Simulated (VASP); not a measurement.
# C (P6_3/mmc) in VASP: notebook, part 2 of 2

VASP 6.6.1.

**3. Single point, LDA (atoms displaced along a vibrational mode, the cell strained)**

Contents of INCAR:

```
  PREC = Accurate
  ENCUT = 520
  EDIFF = 1E-7
  ISMEAR = 0
  SIGMA = 0.05
  LREAL = False
  LASPH = True
  NELM = 60
  ALGO = Normal
  ISIF = 2
  LWAVE = False
  LCHARG = False
  GGA = CA
  NBANDS = 26
```

Contents of KPOINTS:

```
regular mesh
0
Gamma
  12 12 4
```

Contents of POSCAR:

```
C
1.0
    2.4024880687      0.0000000000      0.0000000000
   -1.2012440343      2.0806156998      0.0000000000
    0.0000000000      0.0000000000      8.7892647126
C
8
Direct
    0.0000000000      0.0000000000      0.0973191510
    0.0000000000      0.0000000000      0.5973191510
    0.0000000000      0.0000000000      0.4026808490
    0.0000000000      0.0000000000      0.9026808490
    0.3333333333      0.6666666667      0.1521368824
    0.6666666667      0.3333333333      0.6521368824
    0.3333333333      0.6666666667      0.3478631176
    0.6666666667      0.3333333333      0.8478631176
```

Potentials or basis: VASP PAW LDA potentials, release 64 (C).

Run with:

```
cat potpaw_LDA.64/C/POTCAR > POTCAR
mpirun -np 1 vasp_std > vasp.out
```

OUTCAR:

```text
PREC = Accurate
   ENCUT = 520
   EDIFF = 1E-7
   ISMEAR = 0
   LREAL = False
   LASPH = True
   NELM = 60
   ISIF = 2
   GGA = CA

 ion  position               nearest neighbor table
   1  0.000  0.000  0.097-   5 1.47   5 1.47   5 1.47   4 1.71
   2  0.000  0.000  0.597-   6 1.47   6 1.47   6 1.47   3 1.71
   3  0.000  0.000  0.403-   7 1.47   7 1.47   7 1.47   2 1.71
   4  0.000  0.000  0.903-   8 1.47   8 1.47   8 1.47   1 1.71
   5  0.333  0.667  0.152-   1 1.47   1 1.47   1 1.47   7 1.72
   6  0.667  0.333  0.652-   2 1.47   2 1.47   2 1.47   8 1.72
   7  0.333  0.667  0.348-   3 1.47   3 1.47   3 1.47   5 1.72
   8  0.667  0.333  0.848-   4 1.47   4 1.47   4 1.47   6 1.72

  LATTYP: Found a hexagonal cell.
 ALAT       =     2.4024880687
 C/A-ratio  =     3.6584009832

  Lattice vectors:

 A1 = (   2.4024880687,   0.0000000000,   0.0000000000)
 A2 = (  -1.2012440343,   2.0806156998,   0.0000000000)
 A3 = (   0.0000000000,   0.0000000000,   8.7892647126)

[... 185 lines left out ...]
  free energy    TOTEN  =       -79.50021368 eV

  energy without entropy =      -79.50021368  energy(sigma->0) =      -79.50021368

 E-fermi :  11.1195     XC(G=0): -13.6366

 val. band max:       10.9198647748   @ k =   0.0000   0.0000   0.0000
 cond. band min:      12.0594737145   @ k =   0.0000   0.0000   0.0000
 fundamental gap:      1.1396089397
 Fermi energy:        11.1194529792

 k-point     1 :       0.0000    0.0000    0.0000
  band No.  band energies     occupation
      1     -11.6929      2.00000
      2     -10.2594      2.00000
      3     -10.2297      2.00000
      4      -7.3488      2.00000
      5      -3.1335      2.00000
      6       2.5053      2.00000
[... 685 lines left out ...]
     25      21.0081      0.00000
     26      22.3818      0.00000

 [... further k-points ...]
[... 5 lines left out ...]
  --------------------------------------------------------------------------------------
  -------------------------------------------------------------------------------------
  Total       14.9383748     14.9383748    -15.8916580      0.0000000      0.0000000      0.0000000
  in kB      544.7638484    544.7638484   -579.5276160      0.0000000      0.0000000      0.0000000
  external PRESSURE =     170.0000269 kB  Pullay stress =       0.0000000 kB

 VOLUME and BASIS-vectors are now :
 -----------------------------------------------------------------------------
  energy-cutoff  :      520.00
  volume of cell :       43.93
      direct lattice vectors                 reciprocal lattice vectors
     2.402488069  0.000000000  0.000000000     0.416235158  0.240313480  0.000000000
    -1.201244034  2.080615700  0.000000000     0.000000000  0.480626961  0.000000000
     0.000000000  0.000000000  8.789264713     0.000000000  0.000000000  0.113775160

 POSITION                                       TOTAL-FORCE (eV/Angst)
 -----------------------------------------------------------------------------------
      0.00000      0.00000      0.85536        -0.000000      0.000000     -1.620624
      0.00000      0.00000      5.25000        -0.000000     -0.000000     -1.620624
      0.00000      0.00000      3.53927        -0.000000      0.000000      1.620624
      0.00000      0.00000      7.93390        -0.000000      0.000000      1.620624
     -0.00000      1.38708      1.33717        -0.000000      0.000000      1.399705
      1.20124      0.69354      5.73180         0.000000     -0.000000      1.399705
     -0.00000      1.38708      3.05746        -0.000000      0.000000     -1.399705
      1.20124      0.69354      7.45209         0.000000     -0.000000     -1.399705
 -----------------------------------------------------------------------------------
    total drift:                                0.000000      0.000000      0.000000

  FREE ENERGIE OF THE ION-ELECTRON SYSTEM (eV)
  ---------------------------------------------------
  free  energy   TOTEN  =       -79.5002136791 eV

  energy  without entropy=      -79.5002136791  energy(sigma->0) =      -79.50021368
```

Run time: 35 s. Hardware: 1 thread of Intel Xeon 8481C, shared host; peak memory 0.16 GiB.

Results:

```yaml
Free_energy: -79.5002 eV
Pressure: 17.0 GPa
Largest_force: 1.621 eV/Å
Band_gap_on_the_k_mesh: 1.14 eV
```

Forces in eV/Å, atoms in the order of the input:
```
C    0.000  0.000 -1.621
C    0.000  0.000 -1.621
C    0.000  0.000  1.621
C    0.000  0.000  1.621
C    0.000  0.000  1.400
C    0.000  0.000  1.400
C    0.000  0.000 -1.400
C    0.000  0.000 -1.400
```

Stress tensor (GPa, compression positive):
```
 54.48   0.00   0.00
  0.00  54.48   0.00
  0.00   0.00 -57.95
```

Caveat: the cell differs from its parent crystal (atoms displaced along a vibrational mode, the cell strained); the stress differs along the axes, from -58 to 54 GPa; forces of over 1 eV/Å act on the atoms, so gaps and moduli don't describe the material at rest. A k mesh can miss the band edges.

**4. Single point, LDA (atoms displaced along a vibrational mode, the cell strained)**

Contents of INCAR:

```
ALGO     = Normal         # electronic algorithm
EDIFF    = 1E-6           # SCF threshold, eV
ENCUT    = 1300           # plane-wave cutoff, eV
GGA      = CA             # functional
GGA_COMPAT= F            
ISIF     = 2              # what is computed and relaxed
ISMEAR   = 0              # smearing method
LASPH    = T              # aspherical terms in the spheres
LCHARG   = F              # write CHGCAR
LREAL    = F              # projectors in reciprocal space
LWAVE    = F              # write WAVECAR
NBANDS   = 26             # bands
NELM     = 120            # most SCF steps
PREC     = Accurate       # precision mode
SIGMA    = 0.05           # smearing width, eV
```

Contents of KPOINTS:

```
k-points
0
Gamma
  12 12 4
```

Contents of POSCAR:

```
C
1.0
    2.4606208111      0.0000000000      0.0000000000
   -1.2303104055      2.1309601315      0.0000000000
    0.0000000000      0.0000000000      8.4056584863
C
8
Direct
    0.0000000000      0.0000000000      0.0958582779
    0.0000000000      0.0000000000      0.5958582779
    0.0000000000      0.0000000000      0.4041417221
    0.0000000000      0.0000000000      0.9041417221
    0.3333333333      0.6666666667      0.1532727096
    0.6666666667      0.3333333333      0.6532727096
    0.3333333333      0.6666666667      0.3467272904
    0.6666666667      0.3333333333      0.8467272904
```

Potentials or basis: VASP PAW LDA potentials, release 64 (C_h).

Run with:

```
cat potpaw_LDA.64/C_h/POTCAR > POTCAR
mpirun -np 1 vasp_std > vasp.out
```

Run time: 5.2 min. Hardware: 1 thread of Intel Xeon Platinum 8175M at 2.50GHz (Skylake/Cascade Lake), shared host; peak memory 0.31 GiB.

Results (log left out):

* Free energy: -80.7223 eV
* Pressure: 4.1 GPa
* Largest force: 1.555 eV/Å
* Band gap on the k mesh: 3.43 eV

Forces in eV/Å, atoms in the order of the input:
```
C    0.000  0.000 -1.555
C    0.000  0.000 -1.555
C    0.000  0.000  1.555
C    0.000  0.000  1.555
C    0.000  0.000  1.296
C    0.000  0.000  1.296
C    0.000  0.000 -1.296
C    0.000  0.000 -1.296
```

Stress tensor (GPa, compression positive):
```
 18.17   0.00   0.00
  0.00  18.17   0.00
  0.00   0.00 -23.91
```

Levels at points of the mesh, in eV from the valence-band top:
```
           k point  band 14  band 15  band 16  band 17  band 18  band 19
(0.00, 0.00, 0.00)    -0.87    -0.87     0.00     3.43     5.50     5.50
(0.50, 0.00, 0.00)    -5.09    -4.05    -3.97     4.48     4.57     5.42
(0.00, 0.00, 0.50)    -1.36    -1.36    -1.36     5.74     5.74     6.08
(0.50, 0.00, 0.50)    -4.99    -4.61    -4.61     4.81     4.81     6.24
```

Caveat: the cell differs from its parent crystal (atoms displaced along a vibrational mode, the cell strained); the stress differs along the axes, from -24 to 18 GPa; forces of over 1 eV/Å act on the atoms, so gaps and moduli don't describe the material at rest.

**5. Single point, LDA (atoms displaced along a vibrational mode, the cell strained)**

Contents of INCAR:

```
PREC     = Accurate       # precision mode
ENCUT    = 1300           # plane-wave cutoff, eV
EDIFF    = 1E-6           # SCF threshold, eV
ISMEAR   = 0              # smearing method
SIGMA    = 0.05           # smearing width, eV
LREAL    = F              # projectors in reciprocal space
LASPH    = T              # aspherical terms in the spheres
NELM     = 120            # most SCF steps
ALGO     = Normal         # electronic algorithm
ISIF     = 2              # what is computed and relaxed
LWAVE    = F              # write WAVECAR
LCHARG   = F              # write CHGCAR
NBANDS   = 26             # bands
GGA_COMPAT= F
```

Contents of KPOINTS:

```
Automatic mesh
0
Gamma
  12 12 4
```

Contents of POSCAR:

```
C
1.0
    2.5477576841      0.0000000000      0.0000000000
   -1.2738788420      2.2064228771      0.0000000000
    0.0000000000      0.0000000000      7.8306598603
C
8
Direct
    0.0000000000      0.0000000000      0.0856321665
    0.0000000000      0.0000000000      0.5856321665
    0.0000000000      0.0000000000      0.4143678335
    0.0000000000      0.0000000000      0.9143678335
    0.3333333333      0.6666666667      0.1612235000
    0.6666666667      0.3333333333      0.6612235000
    0.3333333333      0.6666666667      0.3387765000
    0.6666666667      0.3333333333      0.8387765000
```

Run with:

```
cat potpaw_LDA.64/C_h/POTCAR > POTCAR
mpirun -np 1 vasp_std > vasp.out
```

It took 2 min on 1 thread of AMD EPYC 9R45 (Zen 5), shared host; peak memory 0.29 GiB.

It converged, with:

* Free energy: -79.0204 eV
* Pressure: 17.2 GPa
* Largest force: 7.296 eV/Å
* Band gap on the k mesh: 2.62 eV

Forces on the atoms (eV/Å):
```
C    0.000  0.000  7.296
C    0.000  0.000  7.296
C    0.000  0.000 -7.296
C    0.000  0.000 -7.296
C    0.000  0.000 -5.431
C    0.000  0.000 -5.431
C    0.000  0.000  5.431
C    0.000  0.000  5.431
```

Stress tensor (GPa, compression positive):
```
-27.69   0.00   0.00
  0.00 -27.69   0.00
  0.00   0.00 106.86
```

Levels at points of the mesh, in eV from the valence-band top:
```
           k point  band 12  band 13  band 14  band 15  band 16  band 17  band 18  band 19  band 20  band 21
(0.00, 0.00, 0.00)    -3.14    -3.10    -3.10     0.00     0.00     2.62     2.62     5.90     5.90     6.40
(0.50, 0.00, 0.00)    -6.19    -6.15    -5.91    -5.42    -2.75     2.87     3.95     4.88     4.95     5.74
(0.00, 0.00, 0.50)    -4.27    -1.40    -1.40    -1.40    -1.40     4.21     4.21     4.21     4.21     6.46
(0.50, 0.00, 0.50)    -7.45    -6.60    -6.60    -4.04    -4.04     3.30     3.30     5.94     5.94     6.75
```

Caveat: the cell differs from its parent crystal (atoms displaced along a vibrational mode, the cell strained); the stress differs along the axes, from -28 to 107 GPa; forces of over 1 eV/Å act on the atoms, so gaps and moduli don't describe the material at rest. A k mesh can miss the band edges.

**6. Single point, LDA (atoms displaced along a vibrational mode)**

Contents of INCAR:

```
PREC = Accurate
ENCUT = 1300
EDIFF = 1E-6
ISMEAR = 0
SIGMA = 0.05
LREAL = F
LASPH = T
NELM = 120
ALGO = Normal
ISIF = 2
LWAVE = F
LCHARG = F
GGA = CA
NBANDS = 26
GGA_COMPAT = F
```

KPOINTS is that of step 5.

POSCAR: that of step 5 with these lines changed.

```diff
@@ -2,5 +2,5 @@
 1.0
-    2.5477576841      0.0000000000      0.0000000000
-   -1.2738788420      2.2064228771      0.0000000000
-    0.0000000000      0.0000000000      7.8306598603
+    2.4896249417      0.0000000000      0.0000000000
+   -1.2448124708      2.1560784454      0.0000000000
+    0.0000000000      0.0000000000      8.2142660865
 C
```

Potentials or basis: VASP PAW LDA potentials, release 64 (C_h).

Run with:

```
cat potpaw_LDA.64/C_h/POTCAR > POTCAR
mpirun -np 1 vasp_std > vasp.out
```

Run time: 2.4 min. Hardware: 1 thread of Intel Xeon Platinum 8488C (Sapphire Rapids), shared host; peak memory 0.33 GiB.

The run converged. Its results:

```yaml
Free_energy: -79.9979 eV
Pressure: 5.2 GPa
Largest_force: 5.629 eV/Å
Band_gap_on_the_k_mesh: 2.96 eV (least direct gap 3.46 eV)
```

Forces in eV/Å, atoms in the order of the input:
```
C    0.000  0.000  5.629
C    0.000  0.000  5.629
C    0.000  0.000 -5.629
C    0.000  0.000 -5.629
C    0.000  0.000 -4.125
C    0.000  0.000 -4.125
C    0.000  0.000  4.125
C    0.000  0.000  4.125
```

Stress tensor (GPa, compression positive):
```
-0.51  0.00  0.00
 0.00 -0.51  0.00
 0.00  0.00 16.68
```

Levels at points of the mesh, in eV from the valence-band top:
```tsv
k point	band 12	band 13	band 14	band 15	band 16	band 17	band 18	band 19	band 20	band 21
(0.00, 0.00, 0.00)	-2.52	-2.43	-2.43	0.00	0.00	3.46	3.46	6.30	6.30	6.31
(0.50, 0.00, 0.00)	-6.58	-5.80	-5.62	-5.54	-3.04	3.82	3.86	5.46	5.56	5.61
(0.00, 0.00, 0.50)	-3.47	-1.02	-1.02	-1.02	-1.02	4.68	4.68	4.68	4.68	6.95
(0.50, 0.00, 0.50)	-6.86	-6.72	-6.72	-4.02	-4.02	4.13	4.13	5.26	5.26	7.01
```

Caveat: the cell differs from its parent crystal (atoms displaced along a vibrational mode); the stress differs along the axes, from -1 to 17 GPa; forces of over 1 eV/Å act on the atoms, so gaps and moduli don't describe the material at rest.

**7. Overview**

```tsv
potentials or basis	cell	cutoff (eV)	gap on the mesh (eV)	pressure (GPa)	largest force (eV/Å)
VASP PAW LDA potentials, release 64 (C)	a = 2.577, b = 2.577, c = 7.639 Å, angles 90.0, 90.0, 120.0°, 8 atoms, atomic positions A	520	2.90	13.5	2.26
VASP PAW LDA potentials, release 64 (C)	a = 2.402, b = 2.402, c = 8.789 Å, angles 90.0, 90.0, 120.0°, 8 atoms, atomic positions B	520	1.14	17.0	1.62
VASP PAW LDA potentials, release 64 (C_h)	a = 2.461, b = 2.461, c = 8.406 Å, angles 90.0, 90.0, 120.0°, 8 atoms, atomic positions C	1300	3.43	4.1	1.55
VASP PAW LDA potentials, release 64 (C_h)	a = 2.548, b = 2.548, c = 7.831 Å, angles 90.0, 90.0, 120.0°, 8 atoms, atomic positions D	1300	2.62	17.2	7.30
VASP PAW LDA potentials, release 64 (C_h)	a = 2.490, b = 2.490, c = 8.214 Å, angles 90.0, 90.0, 120.0°, 8 atoms, atomic positions D	1300	2.96	5.2	5.63
```

Alike in all rows: task single point; level LDA; no spin polarisation; k mesh 12 × 12 × 4; smearing gaussian 0.05 eV.

Caveats: forces of over 1 eV/Å act on the atoms, so gaps and moduli don't describe the material at rest; the stress differs along the axes, from -40 to 120 GPa (at least some runs); the stress differs along the axes, from -58 to 54 GPa (at least some runs); the stress differs along the axes, from -24 to 18 GPa (at least some runs); the stress differs along the axes, from -28 to 107 GPa (at least some runs); the stress differs along the axes, from -1 to 17 GPa (at least some runs).

Absolute energies hang on the potentials; compare differences alone.
